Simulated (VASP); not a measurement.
# W2C2N in VASP: notebook

W2C2N is run at these levels: PBE; tasks: single point.

Everything below comes from runs of VASP 6.6.1. Logs are shortened: lines on timing, memory, paths and dates and some standing lists are left out, and cuts for length are marked.

## Step 1: The cell of the first run

The cell holds a slab with vacuum, 5 atoms: a = 2.906 Å, b = 2.907 Å, c = 19.255 Å, α = 90.00°, β = 90.00°, γ = 120.00°.

## Step 2: Single point, PBE

INCAR

```
SYSTEM = W2C2N
ALGO = Normal
DIPOL = 0.5 0.5 0.489
EDIFF = 1E-6
ENCUT = 520
GGA = PE
GGA_COMPAT = .False.
IDIPOL = 3
ISIF = 2
ISMEAR = -1
LASPH = .True.
LCHARG = .False.
LDIPOL = .True.
LREAL = .False.
LWAVE = .False.
NBANDS = 28
NELM = 120
NELMDL = -8
PREC = Accurate
SIGMA = 0.1
```

KPOINTS

```
k-points
0
Gamma
  7 7 1
  0 0 0
```

POSCAR

```
W2C2N
1.0
    2.9065000000      0.0000000000      0.0000000000
   -1.4532500000      2.5171028361      0.0000000000
    0.0000000000      0.0000000000     19.2549000000
W C N
2 2 1
Direct
    0.0000000000      0.0000000000      0.3349796675
    0.0000000000      0.0000000000      0.4822980125
    0.6666670000      0.3333330000      0.4086388400
    0.6666670000      0.3333330000      0.5559571849
    0.6666670000      0.3333330000      0.6650203325
```

Potentials or basis: VASP PAW PBE potentials, release 64 (W_sv, C, N).

Launch:

```sh
cat potpaw_PBE.64/W_sv/POTCAR potpaw_PBE.64/C/POTCAR potpaw_PBE.64/N/POTCAR > POTCAR
mpirun -np 1 vasp_std > vasp.out
```

OUTCAR:

```text
SYSTEM = W2C2N
   EDIFF = 1E-6
   ENCUT = 520
   GGA = PE
   ISIF = 2
   ISMEAR = -1
   LASPH = .True.
   LREAL = .False.
   NELM = 120
   NELMDL = -8
   PREC = Accurate

 ion  position               nearest neighbor table
   1  0.000  0.000  0.335-   3 2.20   3 2.20   3 2.20   2 2.84
   2  0.000  0.000  0.482-   4 2.20   3 2.20   4 2.20   4 2.20   3 2.20   3 2.20   1 2.84
   3  0.667  0.333  0.409-   1 2.20   2 2.20   1 2.20   2 2.20   1 2.20   2 2.20
   4  0.667  0.333  0.556-   2 2.20   2 2.20   2 2.20
   5  0.667  0.333  0.665-

  LATTYP: Found a hexagonal cell.
 ALAT       =     2.9065000000
 C/A-ratio  =     6.6247720626

  Lattice vectors:

 A1 = (   2.9065000000,   0.0000000000,   0.0000000000)
 A2 = (  -1.4532500000,   2.5171028361,   0.0000000000)
 A3 = (   0.0000000000,   0.0000000000,  19.2549000000)

Analysis of symmetry for initial positions (statically):
=====================================================================
 Subroutine PRICEL returns:
 Original cell was already a primitive cell.

 Routine SETGRP: Setting up the symmetry group for a
 hexagonal supercell.

 Subroutine GETGRP returns: Found  6 space group operations
 (whereof  6 operations were pure point group operations)
 out of a pool of 24 trial point group operations.

The static configuration has the point symmetry C_3v.

Analysis of symmetry for dynamics (positions and initial velocities):
=====================================================================
 Subroutine PRICEL returns:
 Original cell was already a primitive cell.

 Routine SETGRP: Setting up the symmetry group for a
 hexagonal supercell.

 Subroutine GETGRP returns: Found  6 space group operations
 (whereof  6 operations were pure point group operations)
 out of a pool of 24 trial point group operations.

The dynamic configuration has the point symmetry C_3v.

 Subroutine INISYM returns: Found  6 space group operations
 (whereof  6 operations are pure point group operations),
 and found     1 'primitive' translations

----------------------------------------------------------------------------------------

                                     Primitive cell

  volume of cell :     140.8681

  direct lattice vectors                    reciprocal lattice vectors
     2.906500000  0.000000000  0.000000000     0.344056425  0.198641070  0.000000000
    -1.453250000  2.517102836  0.000000000     0.000000000  0.397282139  0.000000000
     0.000000000  0.000000000 19.254900000     0.000000000  0.000000000  0.051934832

  length of vectors
     2.906500000  2.906500000 19.254900000     0.397282139  0.397282139  0.051934832

  position of ions in fractional coordinates (direct lattice)
     0.000000000  0.000000000  0.334979668
     0.000000000  0.000000000  0.482298013
     0.666667000  0.333333000  0.408638840
     0.666667000  0.333333000  0.555957185
     0.666667000  0.333333000  0.665020332

  ion indices of the primitive-cell ions
   primitive index   ion index
                 1           1
                 2           2
                 3           3
                 4           4
                 5           5

----------------------------------------------------------------------------------------

 KPOINTS: k-points

Automatic generation of k-mesh.
 Grid dimensions read from file:
 generate k-points for:    7    7    1

 Generating k-lattice:

  Cartesian coordinates                     Fractional coordinates (reciprocal lattice)
     0.049150918  0.028377296  0.000000000     0.142857143  0.000000000  0.000000000
     0.000000000  0.056754591  0.000000000     0.000000000  0.142857143  0.000000000
     0.000000000  0.000000000  0.051934832     0.000000000  0.000000000  1.000000000

  Length of vectors
     0.056754591  0.056754591  0.051934832

  Shift w.r.t. Gamma in fractional coordinates (k-lattice)
     0.000000000  0.000000000  0.000000000

 Subroutine IBZKPT returns following result:
 ===========================================

 Found      8 irreducible k-points:

 Following reciprocal coordinates:
            Coordinates               Weight
  0.000000  0.000000  0.000000      1.000000
  0.142857 -0.000000  0.000000      6.000000
  0.285714 -0.000000  0.000000      6.000000
  0.428571 -0.000000  0.000000      6.000000
  0.142857  0.142857  0.000000      6.000000
  0.285714  0.142857  0.000000     12.000000
  0.428571  0.142857  0.000000      6.000000
  0.285714  0.285714  0.000000      6.000000
   k-points           NKPTS =      8   k-points in BZ     NKDIM =      8   number of bands    NBANDS=     28
   number of dos      NEDOS =    301   number of ions     NIONS =      5
   total plane-waves  NPLWV =  82944
   dimension x,y,z NGX =    24 NGY =   24 NGZ =  144
   dimension x,y,z NGXF=    48 NGYF=   48 NGZF=  288
   ions per type =               2   2   1
   NGX,Y,Z   is equivalent  to a cutoff of  13.73, 13.73, 12.43 a.u.
   NGXF,Y,Z  is equivalent  to a cutoff of  27.46, 27.46, 24.87 a.u.
 SYSTEM =  W2C2N
   PREC   = accura    normal or accurate (medium, high low for compatibility)
   ISTART =      0    job   : 0-new  1-cont  2-samecut
   ICHARG =      2    charge: 1-file 2-atom 10-const
   ISPIN  =      1    spin polarized calculation?
   LNONCOLLINEAR =      F non collinear calculations
   LSORBIT =      F    spin-orbit coupling
   LASPH  =      T    aspherical Exc in radial PAW
   ENCUT  =  520.0 eV  38.22 Ry    6.18 a.u.   5.40  5.40 35.80*2*pi/ulx,y,z
   NELM   =    120;   NELMIN=  2; NELMDL= -8     # of ELM steps
   EDIFF  = 0.1E-05   stopping-criterion for ELM
   LREAL  =      F    real-space projection
   EDIFFG = 0.1E-04   stopping-criterion for IOM
   NSW    =      0    number of steps for IOM
   IBRION =     -1    ionic relax: 0-MD 1-quasi-New 2-CG
   NFREE  =      0    steps in history (QN), initial steepest desc. (CG)
   ISIF   =      2    stress and relaxation
   ISYM   =      2    0-nonsym 1-usesym 2-fastsym
   POTIM  = 0.5000    time-step for ionic-motion
   TEBEG  =    0.0;   TEEND  =   0.0 temperature during run
   PSTRESS=    0.0 pullay stress
   NELECT =      41.0000    total number of electrons
   NUPDOWN=      -1.0000    fix difference up-down
   EMIN   =  10.00;   EMAX   =-10.00  energy-range for DOS
   EFERMI =   0.00;   METHOD = LEGACY
   ISMEAR =    -1;   SIGMA  =   0.10  broadening in eV -4-tet -1-fermi 0-gaus
   EFERMI_NEDOS =   21; number of points for ismear=-14 and -15
   IALGO  =     38    algorithm
   IMIX   =      4    mixing-type and parameters
     AMIX     =   0.40;   BMIX     =  1.00
     AMIX_MAG =   1.60;   BMIX_MAG =  1.00
  volume/ion in A,a.u.               =      28.17       190.12
  Fermi-wavevector in a.u.,A,eV,Ry     =   1.084922  2.050206 16.014822  1.177056
  Thomas-Fermi vector in A             =   2.221024
   LORBIT       =      0    0 simple, 1 ext, 2 COOP (PROOUT), +10 PAW based schemes
   GGA     = PE    functional components
   LHFCALC =     F    Hartree Fock is set to
   AEXX    =    0.0000 exact exchange contribution
   IVDW    =     0    specifies the selected vdW correction
   LEPSILON=     F    determine dielectric tensor
   LRPA    =     F    only Hartree local field effects (RPA)
 non-spin polarized calculation
  energy-cutoff  :      520.00
  volume of cell :      140.87
 maximum number of plane-waves:      3875
 NGX is ok and might be reduce to    24

 dipolmoment           0.000000      0.000000     -0.454342 electrons x Angstroem

 number of electron      41.0000001 magnetization

 dipolmoment           0.000000      0.000000      0.106270 electrons x Angstroem

 Free energy of the ion-electron system (eV)
  ---------------------------------------------------
  ext. energy  EPLUGINS =         0.00000000
  ---------------------------------------------------
  free energy    TOTEN  =       -43.63600193 eV

  energy without entropy =      -43.49863333  energy(sigma->0) =      -43.56731763

 E-fermi :  -0.6492     XC(G=0):  -6.1596

 val. band max:       -0.7043015838   @ k =   0.2857   0.2857   0.0000
 cond. band min:      -0.5257427779   @ k =   0.4286  -0.0000   0.0000
 fundamental gap:      0.1785588059
 Fermi energy:        -0.6492354834

 k-point     1 :       0.0000    0.0000    0.0000
  band No.  band energies     occupation
      1     -74.6845      2.00000
      2     -74.2100      2.00000
      3     -39.1125      2.00000
      4     -38.4435      2.00000
      5     -38.4386      2.00000
      6     -38.4386      2.00000
[... 20 lines left out ...]
     27       3.0886      0.00000
     28       4.1616      0.00000

 k-point     2 :       0.1429   -0.0000    0.0000
  band No.  band energies     occupation
      1     -74.6742      2.00000
      2     -74.1991      2.00000
      3     -39.0889      2.00000
      4     -38.5839      2.00000
      5     -38.4722      2.00000
      6     -38.4189      2.00000
[... 20 lines left out ...]
     27       3.6088      0.00000
     28       4.6011      0.00000

 k-point     3 :       0.2857   -0.0000    0.0000
  band No.  band energies     occupation
      1     -74.6509      2.00000
      2     -74.1746      2.00000
      3     -39.0365      2.00000
      4     -38.8992      2.00000
      5     -38.6011      2.00000
      6     -38.5469      2.00000
[... 20 lines left out ...]
     27       4.4214      0.00000
     28       4.8799      0.00000

 k-point     4 :       0.4286   -0.0000    0.0000
  band No.  band energies     occupation
      1     -74.6322      2.00000
      2     -74.1548      2.00000
      3     -39.1472      2.00000
      4     -38.9896      2.00000
      5     -38.8615      2.00000
      6     -38.6061      2.00000
[... 20 lines left out ...]
     27       4.5469      0.00000
     28       4.6548      0.00000

 k-point     5 :       0.1429    0.1429    0.0000
  band No.  band energies     occupation
      1     -74.6574      2.00000
      2     -74.1814      2.00000
      3     -39.0506      2.00000
      4     -38.7931      2.00000
      5     -38.5476      2.00000
      6     -38.4869      2.00000
[... 20 lines left out ...]
     27       4.4755      0.00000
     28       4.6906      0.00000

 k-point     6 :       0.2857    0.1429    0.0000
  band No.  band energies     occupation
      1     -74.6363      2.00000
      2     -74.1592      2.00000
      3     -39.0386      2.00000
      4     -38.9951      2.00000
      5     -38.7416      2.00000
      6     -38.6562      2.00000
[... 20 lines left out ...]
     27       4.4070      0.00000
     28       4.7794      0.00000

 k-point     7 :       0.4286    0.1429    0.0000
  band No.  band energies     occupation
      1     -74.6270      2.00000
      2     -74.1493      2.00000
      3     -39.1367      2.00000
      4     -38.9779      2.00000
      5     -38.8509      2.00000
      6     -38.7054      2.00000
[... 20 lines left out ...]
     27       4.3336      0.00000
     28       5.3173      0.00000

 k-point     8 :       0.2857    0.2857    0.0000
  band No.  band energies     occupation
      1     -74.6246      2.00000
      2     -74.1469      2.00000
      3     -39.0393      2.00000
      4     -38.9721      2.00000
      5     -38.8466      2.00000
      6     -38.7481      2.00000
[... 20 lines left out ...]
     27       4.5639      0.00000
     28       5.7770      0.00000

------------------------ aborting loop because EDIFF is reached ----------------------------------------

 vacuum level on the upper side and lower side of the slab       (xc-potential included)         1.167        -1.363

  FORCE on cell =-STRESS in cart. coord.  units (eV):
  Direction    XX          YY          ZZ          XY          YZ          ZX
  --------------------------------------------------------------------------------------
  -------------------------------------------------------------------------------------
  Total       -3.9524205     -3.9524205    -13.3537296      0.0000000      0.0000000      0.0000000
  in kB      -44.9532584    -44.9532584   -151.8800064      0.0000000      0.0000000      0.0000000
  external PRESSURE =     -80.5955078 kB  Pullay stress =       0.0000000 kB

 VOLUME and BASIS-vectors are now :
 -----------------------------------------------------------------------------
  energy-cutoff  :      520.00
  volume of cell :      140.87
      direct lattice vectors                 reciprocal lattice vectors
     2.906500000  0.000000000  0.000000000     0.344056425  0.198641070  0.000000000
    -1.453250000  2.517102836  0.000000000     0.000000000  0.397282139  0.000000000
     0.000000000  0.000000000 19.254900000     0.000000000  0.000000000  0.051934832

 POSITION                                       TOTAL-FORCE (eV/Angst)
 -----------------------------------------------------------------------------------
      0.00000      0.00000      6.45000        -0.000000     -0.000000      0.878667
      0.00000      0.00000      9.28660        -0.000000     -0.000000      2.927300
      1.45325      0.83903      7.86830         0.000000     -0.000000     -1.070935
      1.45325      0.83903     10.70490         0.000000     -0.000000      1.296503
      1.45325      0.83903     12.80490        -0.000000      0.000000     -4.031535
 -----------------------------------------------------------------------------------
    total drift:                               -0.001765      0.001019     -0.000124

  FREE ENERGIE OF THE ION-ELECTRON SYSTEM (eV)
  ---------------------------------------------------
  free  energy   TOTEN  =       -43.6360019347 eV

  energy  without entropy=      -43.4986333320  energy(sigma->0) =      -43.56731763

 vacuum level on the upper side and lower side of the slab         6.885         4.220
```

Wall time 63 s (1 thread of Intel Xeon 8481C, shared host); peak memory 0.28 GiB.

What came out:

```
Free energy            : -43.6360 eV
Largest force          : 4.032 eV/Å
Band gap on the k mesh : zero (an odd number of electrons rules out a gap without spin polarisation)
```

Forces in eV/Å, atoms in the order of the input:
```
W    0.000  0.000  0.879
W    0.000  0.000  2.927
C    0.000  0.000 -1.071
C    0.000  0.000  1.297
N    0.000  0.000 -4.032
```

Levels at points of the mesh, in eV from the Fermi level:
```tsv
k point	band 18	band 19	band 20	band 21	band 22	band 23
(0.00, 0.00, 0.00)	-1.00	-0.82	0.32	0.32	1.30	1.30
```

Caveat: spin-orbit coupling is left out, which moves the levels of the heavy elements; an odd number of electrons without spin polarisation forces a metal; a magnetic or distorted state may lie lower.

[end of part 1 of 2]

The gap in the log of VASP goes by the Fermi energy; the results here count the filled bands.